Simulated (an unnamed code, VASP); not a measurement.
## One calculation of Zr3C2, two programs

The input INCAR:

```
  ALGO = Normal
  EDIFF = 1E-7
  EDIFFG = -0.04
  ENCUT = 600
  GGA = PE
  IBRION = 2
  ISIF = 3
  ISMEAR = 0
  LASPH = T
  LCHARG = F
  LREAL = F
  LWAVE = F
  NELM = 80
  NSW = 90
  PREC = Accurate
  SIGMA = 0.1
```

Contents of KPOINTS:

```
k-points
0
Gamma
  6 6 4
```

POSCAR

```
Zr3C2
1.0
    2.2741938400     -2.8723654900      0.0000000000
    2.2741938400      2.8723654900      0.0000000000
    0.0000000000      0.0000000000      4.9093285500
Zr C
3 2
Direct
    0.7467016600      0.7467016600      0.5000000000
    0.2532983400      0.2532983400      0.5000000000
    0.5000000000      0.5000000000      0.0000000000
    0.0000000000      0.5000000000      0.5000000000
    0.5000000000      0.0000000000      0.5000000000
```

Input for the unnamed code:

```yaml
crystal:
  lattice:
    - [2.27419384, -2.87236549, 0.0]
    - [2.27419384, 2.87236549, 0.0]
    - [0.0, 0.0, 4.90932855]
  atoms:
    - { symbol: Zr, position: [0.74670166, 0.74670166, 0.5] }
    - { symbol: Zr, position: [0.25329834, 0.25329834, 0.5] }
    - { symbol: Zr, position: [0.5, 0.5, 0.0] }
    - { symbol: C, position: [0.0, 0.5, 0.5] }
    - { symbol: C, position: [0.5, 0.0, 0.5] }
basis:
  ecutwfc: 420
kpoints:
  mp_grid: { grid: [6, 6, 4] }
hamiltonian:
  xc: pbe
scf:
  occupations: { method: gaussian, width: 0.1 }
  lower_state_search: "off"
output:
  forces: true
  stress: true
  eigenvalues: true
relax:
  adjacent_minimum: "off"
  f_tol: 0.04
  max_steps: 70
  cell: { stress_tol: 0.4 }
```

Alike in both runs: task relaxation of cell and atoms; functional PBE; k mesh 6 × 6 × 4; occupations gaussian, width 0.1 eV; no spin polarisation.

|  | VASP | unnamed code |
| --- | --- | --- |
| version | VASP 6.6.1 | unnamed code |
| potentials or method | VASP PAW PBE potentials, release 64 (Zr_sv, C), cutoff 600 eV | scalar-relativistic, plane waves, PAW |
| valence electrons in the cell | 44 | 44 |

```csv
,VASP,unnamed code,unnamed code less VASP
"gap on the k mesh at the Fermi level, each at its own relaxed structure (eV)",none,none,-
relaxed volume (Å³/atom),19.08,19.45,+0.365
relaxed length of the cell vector where the two differ most in proportion (Å),5.596,5.887,+0.2915
```

A gap of «none» marks a metal or a gap that the smearing closes. One of these differences is far larger than is usual between the two programs; its cause wasn't traced.

Noted on VASP's run: the volume moved by over 15 %.

How long it took:

|  | unnamed code | VASP |
| --- | --- | --- |
| wall time | 163 s | not given |
| run on | 1 thread | 1 core |
| processor | Arm Neoverse V2 | Intel Xeon Platinum 8488C (Sapphire Rapids) |
| launch command | `dft run input.yaml --threads 1 --pin off --max-ram 2560MiB --backend cpu --events-out ev --progress --plain --runs-dir out` | `mpirun -np 1 vasp_std > vasp.out` |

Each time is that of a single run on a shared host, so it is rough. The unnamed code's time covers its whole relaxation, of 37 steps. The unnamed code was a development build. These times show the scale of the cost.
